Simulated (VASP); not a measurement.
# Ta2Sn in VASP: further runs, part 2 of 3

VASP 6.6.1. Earlier steps stand in the parts before.

## (4) Relaxation of cell and atoms, PBE

This run uses another cell than the first one, of 20.10 Å³/atom.

Contents of INCAR:

```
SYSTEM = Ta2Sn
PREC = Accurate
ENCUT = 600
EDIFF = 1E-6
ISMEAR = 0
SIGMA = 0.1
LREAL = .FALSE.
LASPH = .TRUE.
NELM = 60
ALGO = Fast
ISIF = 3
LWAVE = .FALSE.
LCHARG = .FALSE.
GGA = PE
IBRION = 2
NSW = 90
EDIFFG = -0.04
```

Contents of KPOINTS:

```
Automatic mesh
0
G
  6 6 6
  0 0 0
```

Contents of POSCAR:

```
Ta2Sn
1.0
    4.6348235700      0.0000000000      0.0000000000
   -2.3174117800      4.0138749500      0.0000000000
    0.0000000000      0.0000000000      3.2415272900
Ta Sn
2 1
Direct
    0.3333333300      0.6666666700      0.4199999900
    0.6666666700      0.3333333300      0.5800000100
    0.0000000000      0.0000000000      0.0000000000
```

Potentials or basis: VASP PAW PBE potentials, release 64 (Ta_pv, Sn_d).

Command:

```
$ cat potpaw_PBE.64/Ta_pv/POTCAR potpaw_PBE.64/Sn_d/POTCAR > POTCAR
$ mpirun -np 1 vasp_std > vasp.out
```

OUTCAR:

```text
SYSTEM = Ta2Sn
   PREC = Accurate
   ENCUT = 600
   EDIFF = 1E-6
   ISMEAR = 0
   LREAL = .FALSE.
   LASPH = .TRUE.
   NELM = 60
   ISIF = 3
   GGA = PE
   IBRION = 2
   NSW = 90
   EDIFFG = -0.04

 ion  position               nearest neighbor table
   1  0.333  0.667  0.420-   2 2.73   2 2.73   2 2.73   3 3.00   3 3.00   3 3.00   3 3.27   3 3.27
                             3 3.27
   2  0.667  0.333  0.580-   1 2.73   1 2.73   1 2.73   3 3.00   3 3.00   3 3.00   3 3.27   3 3.27
                             3 3.27
   3  0.000  0.000  0.000-   1 3.00   2 3.00   1 3.00   2 3.00   2 3.00   1 3.00   2 3.27   1 3.27
                             1 3.27   2 3.27   2 3.27   1 3.27

  LATTYP: Found a hexagonal cell.
 ALAT       =     4.6348235700
 C/A-ratio  =     0.6993852605

  Lattice vectors:

 A1 = (   4.6348235700,   0.0000000000,   0.0000000000)
 A2 = (  -2.3174117800,   4.0138749500,   0.0000000000)
[... 484 lines left out ...]

  energy without entropy =      -26.99695436  energy(sigma->0) =      -26.99929768

 E-fermi :   7.7515     XC(G=0): -12.1770

 val. band max:        7.7507941778   @ k =   0.0000   0.1667   0.3333
 cond. band min:       7.8135128139   @ k =   0.3333   0.3333   0.1667
 fundamental gap:      0.0627186361
 Fermi energy:         7.7515366762

 k-point     1 :       0.0000    0.0000    0.0000
  band No.  band energies     occupation
      1     -26.6061      2.00000
      2     -26.6061      2.00000
      3     -26.1419      2.00000
      4     -26.1419      2.00000
      5     -25.9794      2.00000
      6     -25.9319      2.00000
[... 589 lines left out ...]
     21      10.2741      0.00000
     22      10.7974      0.00000

 [... further k-points ...]

------------------------ aborting loop because EDIFF is reached ----------------------------------------

  FORCE on cell =-STRESS in cart. coord.  units (eV):
  Direction    XX          YY          ZZ          XY          YZ          ZX
  --------------------------------------------------------------------------------------
  -------------------------------------------------------------------------------------
  Total        0.0984311      0.0984311     -0.0174392      0.0000000      0.0000000      0.0000000
  in kB        2.7131294      2.7131294     -0.4806881      0.0000000      0.0000000      0.0000000
  external PRESSURE =       1.6485235 kB  Pullay stress =       0.0000000 kB
[... 18 lines left out ...]
  FREE ENERGIE OF THE ION-ELECTRON SYSTEM (eV)
  ---------------------------------------------------
  free  energy   TOTEN  =       -27.0016409954 eV

  energy  without entropy=      -26.9969543618  energy(sigma->0) =      -26.99929768

 reached required accuracy - stopping structural energy minimisation
```

CONTCAR:

```text
Ta2Sn
   1.00000000000000
     4.7862748705598390    0.0000000001831610    0.0000000000000000
    -2.3931374299579131    4.1450356232757981   -0.0000000000000000
     0.0000000000000000   -0.0000000000000000    2.9298588252261117
  Ta              Sn
     2     1
Direct
     0.3333333300000021    0.6666666699999979    0.3530066175858755
     0.6666666699999979    0.3333333300000021    0.6469933824141244
     0.0000000000000000    1.0000000000000000    0.0000000000000000

  0.00000000E+00  0.00000000E+00  0.00000000E+00
  0.00000000E+00  0.00000000E+00  0.00000000E+00
  0.00000000E+00  0.00000000E+00  0.00000000E+00
```

Run time: 3.5 min. Hardware: 1 thread of Intel Xeon 6975P-C (Granite Rapids), shared host; peak memory 0.25 GiB.

Results:

| Item | Value |
| --- | --- |
| Free energy | -27.0016 eV |
| Relaxed volume | 19.38 Å³/atom |
| Relaxed cell | a = 4.786 Å, b = 4.786 Å, c = 2.930 Å, α = 90.00°, β = 90.00°, γ = 120.00° |
| Space group after relaxing (to 0.1 Å) | P-3m1 (No. 164) |
| Energy gained by relaxing | 207.8 meV/atom |
| Ionic steps | 9 |
| Pressure after relaxing | 0.2 GPa |
| Largest force after relaxing | 0.030 eV/Å |
| Band gap on the k mesh | zero (bands 18 and 19 overlap by 1.63 eV) |

Forces on the atoms (eV/Å):
```
Ta   0.000  0.000 -0.030
Ta   0.000  0.000  0.030
Sn   0.000  0.000  0.000
```

The path:
```csv
step,energy change (eV),largest force (eV/Å),pressure (GPa),volume (Å³)
1,0.0000,1.4518,-1.41,60.30
2,-0.4802,0.9363,-0.53,58.54
3,-0.5191,0.7864,1.28,57.79
4,-0.5199,0.7992,1.09,57.86
5,-0.5894,0.4656,-1.70,58.83
6,-0.6031,0.2154,-3.31,59.46
7,-0.6160,0.1013,1.83,57.56
8,-0.6218,0.0101,-0.10,58.22
9,-0.6234,0.0304,0.16,58.13
```

Final structure:
```xyz
3
Lattice="4.7863 0.0000 0.0000 -2.3931 4.1450 0.0000 0.0000 0.0000 2.9299" Properties=species:S:1:pos:R:3 pbc="T T T"
Ta    0.0000    2.7634    1.0343
Ta    2.3931    1.3817    1.8956
Sn   -2.3931    4.1450    0.0000
```

Levels at points of the mesh, in eV from the Fermi level:
```tsv
k point	band 16	band 17	band 18	band 19	band 20	band 21
(0.00, 0.00, 0.00)	-2.41	-0.39	-0.39	1.34	2.78	3.23
(0.50, 0.00, 0.00)	-1.29	-0.97	-0.67	1.92	2.62	2.71
(0.00, 0.00, 0.50)	-2.58	-2.58	1.28	1.28	2.74	3.46
(0.50, 0.00, 0.50)	-1.58	-0.83	-0.54	0.56	0.77	1.66
```

Caveat: spin-orbit coupling is left out, which moves the levels of the heavy elements.

## (5) Single point, PBE

Contents of INCAR:

```
SYSTEM = Ta2Sn
  ALGO = Fast
  EDIFF = 1E-7
  ENCUT = 520
  GGA = PE
  ISIF = 2
  ISMEAR = 0
  LASPH = .TRUE.
  LCHARG = .FALSE.
  LREAL = .FALSE.
  LWAVE = .FALSE.
  NBANDS = 45
  NELM = 60
  PREC = Accurate
  SIGMA = 0.2
```

Contents of KPOINTS:

```
k-points
0
G
  8 4 4
  0 0 0
```

Contents of POSCAR:

```
Ta2Sn
1.0
    0.0000000000      0.0000000000     -2.9338634618
    2.3915798968     -4.1423378915      0.0000000000
   -7.1747396902     -4.1423378916      0.0000000000
Ta Sn
4 2
Direct
    0.6548483943      0.5000000000      0.8333333333
    0.6548483943      0.0000000000      0.3333333333
    0.3451516057      1.0000000000      0.6666666667
    0.3451516057      0.5000000000      0.1666666667
    1.0000000000      0.5000000000      0.5000000000
    1.0000000000      0.0000000000      0.0000000000
```

Potentials or basis: VASP PAW PBE potentials, release 64 (Ta_pv, Sn_d).

Command:

```
$ cat potpaw_PBE.64/Ta_pv/POTCAR potpaw_PBE.64/Sn_d/POTCAR > POTCAR
$ mpirun -np 1 vasp_std > vasp.out
```

OUTCAR:

```text
SYSTEM = Ta2Sn
   EDIFF = 1E-7
   ENCUT = 520
   GGA = PE
   ISIF = 2
   ISMEAR = 0
   LASPH = .TRUE.
   LREAL = .FALSE.
   NELM = 60
   PREC = Accurate

 ion  position               nearest neighbor table
   1  0.655  0.500  0.833-   3 2.91   3 2.91   4 2.91   5 2.94   6 2.94   6 2.94   5 3.36   6 3.36
                             6 3.36   3 3.42   3 3.42   4 3.42
   2  0.655  0.000  0.333-   4 2.91   4 2.91   3 2.91   6 2.94   5 2.94   5 2.94   6 3.36   5 3.36
[... 1387 lines left out ...]
  -------------------------------------------------------------------------------------
  Total        0.0408472     -0.0694388      0.2259098      0.0955105      0.0297443      0.0515184
  in kB        0.5629150     -0.9569349      3.1132592      1.3162287      0.4099060      0.7099741
  external PRESSURE =       0.9064131 kB  Pullay stress =       0.0000000 kB

 VOLUME and BASIS-vectors are now :
 -----------------------------------------------------------------------------
  energy-cutoff  :      520.00
  volume of cell :      116.26
      direct lattice vectors                 reciprocal lattice vectors
     0.000000000  0.000000000 -2.933863462     0.000000000  0.000000000 -0.340847491
     2.391579897 -4.142337892  0.000000000     0.104533409 -0.181057176  0.000000000
    -7.174739690 -4.142337892  0.000000000    -0.104533409 -0.060352392  0.000000000

 POSITION                                       TOTAL-FORCE (eV/Angst)
 -----------------------------------------------------------------------------------
     -4.78316     -5.52312     -1.92124        -0.007040     -0.004064     -0.058641
     -2.39158     -1.38078     -1.92124        -0.007040     -0.004064     -0.058641
     -4.78316     -2.76156     -1.01263         0.007040      0.004064      0.058641
     -0.00000     -2.76156     -1.01263         0.007040      0.004064      0.058641
     -2.39158     -4.14234      0.00000        -0.000000      0.000000      0.000000
      0.00000      0.00000      0.00000        -0.000000      0.000000      0.000000
 -----------------------------------------------------------------------------------
    total drift:                                0.000000     -0.000000      0.000000

  FREE ENERGIE OF THE ION-ELECTRON SYSTEM (eV)
  ---------------------------------------------------
  free  energy   TOTEN  =       -54.0290575303 eV

  energy  without entropy=      -53.9666027323  energy(sigma->0) =      -53.99783013
```

It took 3 min on 1 thread of Intel Xeon 6975P-C (Granite Rapids), shared host; peak memory 0.37 GiB.

Results:

```
Free energy            : -54.0291 eV
Pressure               : 0.1 GPa
Largest force          : 0.059 eV/Å
Band gap on the k mesh : zero (bands 36 and 37 overlap by 0.53 eV)
```

Forces on the atoms (eV/Å):
```
Ta  -0.007 -0.004 -0.059
Ta  -0.007 -0.004 -0.059
Ta   0.007  0.004  0.059
Ta   0.007  0.004  0.059
Sn   0.000  0.000  0.000
Sn   0.000  0.000  0.000
```

Caveat: spin-orbit coupling is left out, which moves the levels of the heavy elements.

## (6) Single point, PBE

Contents of INCAR:

```
SYSTEM = Ta2Sn
ALGO = Fast
EDIFF = 1E-7
ENCUT = 520
GGA = PE
ISIF = 2
ISMEAR = 0
LASPH = .TRUE.
LCHARG = .TRUE.
LELF = .TRUE.
LREAL = .FALSE.
LVHAR = .TRUE.
LWAVE = .FALSE.
NBANDS = 25
NELM = 60
PREC = Accurate
SIGMA = 0.1
```

Contents of KPOINTS:

```
k-points
0
G
  12 12 16
  0 0 0
```

Contents of POSCAR:

```
Ta2Sn
1.0
    4.7831597935      0.0000000000      0.0000000000
   -2.3915798968      4.1423378915      0.0000000000
    0.0000000000      0.0000000000      2.9338634618
Ta Sn
2 1
Direct
    0.3333333333      0.6666666667      0.3451516057
    0.6666666667      0.3333333333      0.6548483943
    0.0000000000      0.0000000000      0.0000000000
```

Potentials or basis: VASP PAW PBE potentials, release 64 (Ta_pv, Sn_d).

Command:

```
$ cat potpaw_PBE.64/Ta_pv/POTCAR potpaw_PBE.64/Sn_d/POTCAR > POTCAR
$ mpirun -np 1 vasp_std > vasp.out
```

Wall time 2.8 min (1 thread of Intel Xeon 6975P-C (Granite Rapids), shared host); peak memory 0.44 GiB.

The run converged. Its results:

- Free energy: -26.9929 eV
- Pressure: 0.0 GPa
- Largest force: 0.008 eV/Å
- Band gap on the k mesh: zero (bands 18 and 19 overlap by 1.79 eV)

Forces in eV/Å, atoms in the order of the input:
```
Ta   0.000  0.000  0.008
Ta   0.000  0.000 -0.008
Sn   0.000  0.000  0.000
```

Levels at points of the mesh, in eV from the Fermi level:
```tsv
k point	band 14	band 15	band 16	band 17	band 18	band 19	band 20	band 21	band 22	band 23
(0.00, 0.00, 0.00)	-3.95	-2.64	-2.43	-0.44	-0.44	1.40	2.62	2.62	3.24	3.24
(0.50, 0.00, 0.00)	-3.73	-3.11	-1.32	-1.00	-0.71	1.86	2.50	2.55	2.80	3.76
(0.00, 0.00, 0.50)	-2.83	-2.83	-2.64	-2.64	1.34	1.34	2.73	3.58	3.58	3.91
(0.50, 0.00, 0.50)	-3.39	-2.88	-1.61	-0.95	-0.57	0.45	0.73	1.49	2.86	3.99
```

Caveat: spin-orbit coupling is left out, which moves the levels of the heavy elements.

(Part 2 of 3 ends here.)

The gap in the log of VASP goes by the Fermi energy; the results here count the filled bands.